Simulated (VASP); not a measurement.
# NaCl in VASP: relaxation of the atoms with PBEsol

Aim: the relaxation of the atoms of NaCl with PBEsol.

All numbers are computed with VASP 6.6.1; they aren't measurements. Logs are shortened: lines on timing, memory, paths and dates and some standing lists are left out, and cuts for length are marked.

### 1 The cell of the first run

The cell holds a slab with vacuum, 6 atoms: a = 3.961 Å, b = 3.961 Å, c = 21.602 Å, α = 90.00°, β = 90.00°, γ = 90.00°.

### 2 Relaxation of the atoms, PBEsol

Input file INCAR:

```
PREC = Accurate ; ENCUT = 520
EDIFF = 1E-6 ; ISMEAR = 0
SIGMA = 0.05 ; LREAL = F
LASPH = T ; NELM = 100
ALGO = Normal ; ISIF = 2
LWAVE = F ; LCHARG = F
LDIPOL = T ; IDIPOL = 3
DIPOL = 0.5 0.5 0.500 ; GGA = PS
IBRION = 2 ; NSW = 90
EDIFFG = -0.015
```

Input file KPOINTS:

```
regular mesh
0
Gamma
  6 6 1
```

Input file POSCAR:

```
NaCl
1.0
    3.9610943940      0.0000000000      0.0000000000
    0.0000000000      3.9610943940      0.0000000000
    0.0000000000      0.0000000000     21.6018334140
Na Cl
3 3
Direct
    0.5000000000      0.5000000000      0.3703389359
    1.0000000000      0.0000000000      0.5000000000
    0.5000000000      0.5000000000      0.6296610641
    1.0000000000      0.0000000000      0.3703389359
    0.5000000000      0.5000000000      0.5000000000
    1.0000000000      0.0000000000      0.6296610641
```

Potentials or basis: VASP PAW PBE potentials, release 64 (Na_pv, Cl).

Started as:

```bash
$ cat potpaw_PBE.64/Na_pv/POTCAR potpaw_PBE.64/Cl/POTCAR > POTCAR
$ mpirun -np 1 vasp_std > vasp.out
```

OUTCAR:

```text
PREC = Accurate
   ENCUT = 520
   EDIFF = 1E-6
   ISMEAR = 0
   LREAL = F
   LASPH = T
   NELM = 100
   ISIF = 2
   GGA = PS
   IBRION = 2
   NSW = 90
   EDIFFG = -0.015

 ion  position               nearest neighbor table
   1  0.500  0.500  0.370-
   2  0.000  0.000  0.500-
   3  0.500  0.500  0.630-
   4  0.000  0.000  0.370-
   5  0.500  0.500  0.500-
   6  0.000  0.000  0.630-

  LATTYP: Found a simple tetragonal cell.
 ALAT       =     3.9610943940
 C/A-ratio  =     5.4535012967

  Lattice vectors:

 A1 = (   3.9610943940,   0.0000000000,   0.0000000000)
 A2 = (   0.0000000000,   3.9610943940,   0.0000000000)
 A3 = (   0.0000000000,   0.0000000000,  21.6018334140)

Analysis of symmetry for initial positions (statically):
=====================================================================
 Subroutine PRICEL returns:
 Original cell was already a primitive cell.

 Routine SETGRP: Setting up the symmetry group for a
 simple tetragonal supercell.

 Subroutine GETGRP returns: Found 16 space group operations
 (whereof 16 operations were pure point group operations)
 out of a pool of 16 trial point group operations.

The static configuration has the point symmetry D_4h.

Analysis of symmetry for dynamics (positions and initial velocities):
=====================================================================
 Subroutine PRICEL returns:
 Original cell was already a primitive cell.

 Routine SETGRP: Setting up the symmetry group for a
 simple tetragonal supercell.

 Subroutine GETGRP returns: Found 16 space group operations
 (whereof 16 operations were pure point group operations)
 out of a pool of 16 trial point group operations.

The dynamic configuration has the point symmetry D_4h.

 Subroutine INISYM returns: Found 16 space group operations
 (whereof 16 operations are pure point group operations),
 and found     1 'primitive' translations

----------------------------------------------------------------------------------------

                                     Primitive cell

  volume of cell :     338.9386

  direct lattice vectors                    reciprocal lattice vectors
[... 112 lines left out ...]
 non-spin polarized calculation
 Gauss-broadening in eV      SIGMA  =   0.05
  energy-cutoff  :      520.00
  volume of cell :      338.94
 maximum number of plane-waves:      9217
 NGX is ok and might be reduce to    30

--------------------------------------- Ionic step        1  -------------------------------------------

 number of electron      41.9999970 magnetization

 Free energy of the ion-electron system (eV)
  ---------------------------------------------------
  ext. energy  EPLUGINS =         0.00000000
  ---------------------------------------------------
  free energy    TOTEN  =       -20.64681058 eV

  energy without entropy =      -20.64681058  energy(sigma->0) =      -20.64681058

------------------------ aborting loop because EDIFF is reached ----------------------------------------

  FORCE on cell =-STRESS in cart. coord.  units (eV):
  Direction    XX          YY          ZZ          XY          YZ          ZX
  --------------------------------------------------------------------------------------
  -------------------------------------------------------------------------------------
  Total       -0.8950975     -0.8950975     -0.1027912      0.0000000      0.0000000      0.0000000
  in kB       -4.2311647     -4.2311647     -0.4858986      0.0000000      0.0000000      0.0000000
  external PRESSURE =      -2.9827426 kB  Pullay stress =       0.0000000 kB
[... 107 lines left out ...]
--------------------------------------- Ionic step        4  -------------------------------------------

 number of electron      41.9999972 magnetization

 dipolmoment           0.000000      0.000000      0.000000 electrons x Angstroem

------------------------ aborting loop because EDIFF is reached ----------------------------------------

  FORCE on cell =-STRESS in cart. coord.  units (eV):
  Direction    XX          YY          ZZ          XY          YZ          ZX
  --------------------------------------------------------------------------------------
  -------------------------------------------------------------------------------------
  Total       -0.9118781     -0.9118781     -0.0924042      0.0000000      0.0000000      0.0000000
  in kB       -4.3104873     -4.3104873     -0.4367986      0.0000000      0.0000000      0.0000000
  external PRESSURE =      -3.0192577 kB  Pullay stress =       0.0000000 kB
[... 27 lines left out ...]
--------------------------------------- Ionic step        5  -------------------------------------------

 number of electron      41.9999990 magnetization

 dipolmoment           0.000000      0.000000     -0.000000 electrons x Angstroem

 Free energy of the ion-electron system (eV)
  ---------------------------------------------------
  ext. energy  EPLUGINS =         0.00000000
  ---------------------------------------------------
  free energy    TOTEN  =       -20.66003398 eV

  energy without entropy =      -20.66003398  energy(sigma->0) =      -20.66003398

 E-fermi :  -4.0785     XC(G=0):  -3.7407

 val. band max:       -4.3475549979   @ k =   0.0000   0.0000   0.0000
 cond. band min:       0.6776688364   @ k =   0.0000   0.0000   0.0000
 fundamental gap:      5.0252238344
 Fermi energy:        -4.0784545685

 k-point     1 :       0.0000    0.0000    0.0000
  band No.  band energies     occupation
      1     -25.2169      2.00000
      2     -25.2156      2.00000
      3     -25.1689      2.00000
      4     -25.1689      2.00000
      5     -25.1688      2.00000
      6     -25.1688      2.00000
[... 269 lines left out ...]
     24       3.6718      0.00000
     25       3.9619      0.00000

------------------------ aborting loop because EDIFF is reached ----------------------------------------

 vacuum level on the upper side and lower side of the slab       (xc-potential included)        -0.143        -0.143

  FORCE on cell =-STRESS in cart. coord.  units (eV):
  Direction    XX          YY          ZZ          XY          YZ          ZX
  --------------------------------------------------------------------------------------
  -------------------------------------------------------------------------------------
  Total       -0.9002515     -0.9002515     -0.1094538      0.0000000      0.0000000      0.0000000
  in kB       -4.2555277     -4.2555277     -0.5173927      0.0000000      0.0000000      0.0000000
  external PRESSURE =      -3.0094827 kB  Pullay stress =       0.0000000 kB
[... 21 lines left out ...]
  FREE ENERGIE OF THE ION-ELECTRON SYSTEM (eV)
  ---------------------------------------------------
  free  energy   TOTEN  =       -20.6600339787 eV

  energy  without entropy=      -20.6600339787  energy(sigma->0) =      -20.66003398

 reached required accuracy - stopping structural energy minimisation

 vacuum level on the upper side and lower side of the slab         2.195         2.195
```

CONTCAR:

```text
NaCl
   1.00000000000000
     3.9610943939999999    0.0000000000000000    0.0000000000000000
     0.0000000000000000    3.9610943939999999    0.0000000000000000
     0.0000000000000000    0.0000000000000000   21.6018334140000015
  Na              Cl
     3     3
Direct
     0.5000000000000000    0.5000000000000000    0.3724901305880431
     0.0000000000000000    0.0000000000000000    0.5000000000000000
     0.5000000000000000    0.5000000000000000    0.6275098694119567
     0.0000000000000000    0.0000000000000000    0.3683397258286255
     0.5000000000000000    0.5000000000000000    0.5000000000000000
     0.0000000000000000    0.0000000000000000    0.6316602741713745

  0.00000000E+00  0.00000000E+00  0.00000000E+00
  0.00000000E+00  0.00000000E+00  0.00000000E+00
  0.00000000E+00  0.00000000E+00  0.00000000E+00
  0.00000000E+00  0.00000000E+00  0.00000000E+00
  0.00000000E+00  0.00000000E+00  0.00000000E+00
  0.00000000E+00  0.00000000E+00  0.00000000E+00
```

Run time: 10 min. Hardware: 1 thread of Intel Xeon 8481C, shared host; peak memory 0.42 GiB.

Results:

| Quantity | Value |
| --- | --- |
| Free energy | -20.6600 eV |
| Energy gained by relaxing | 2.2 meV/atom |
| Ionic steps | 5 |
| Largest force after relaxing | 0.007 eV/Å |
| Band gap on the k mesh | 5.03 eV |

Forces on the atoms (eV/Å):
```
Na   0.000  0.000  0.004
Na   0.000  0.000  0.000
Na   0.000  0.000 -0.004
Cl   0.000  0.000  0.007
Cl   0.000  0.000  0.000
Cl   0.000  0.000 -0.007
```

The path:
| step | energy change (eV) | largest force (eV/Å) | pressure (GPa) |
| --- | --- | --- | --- |
| 1 | 0.0000 | 0.1517 | -0.30 |
| 2 | -0.0038 | 0.1302 | -0.30 |
| 3 | -0.0114 | 0.0622 | -0.30 |
| 4 | -0.0088 | 0.0879 | -0.30 |
| 5 | -0.0132 | 0.0065 | -0.30 |

Final structure:
```xyz
6
Lattice="3.9611 0.0000 0.0000 0.0000 3.9611 0.0000 0.0000 0.0000 21.6018" Properties=species:S:1:pos:R:3 pbc="T T T"
Na    1.9805    1.9805    8.0465
Na    0.0000    0.0000   10.8009
Na    1.9805    1.9805   13.5554
Cl    0.0000    0.0000    7.9568
Cl    1.9805    1.9805   10.8009
Cl    0.0000    0.0000   13.6450
```

Caveat: the PAW data sets were made with another functional, which shifts forces and pressure a little.
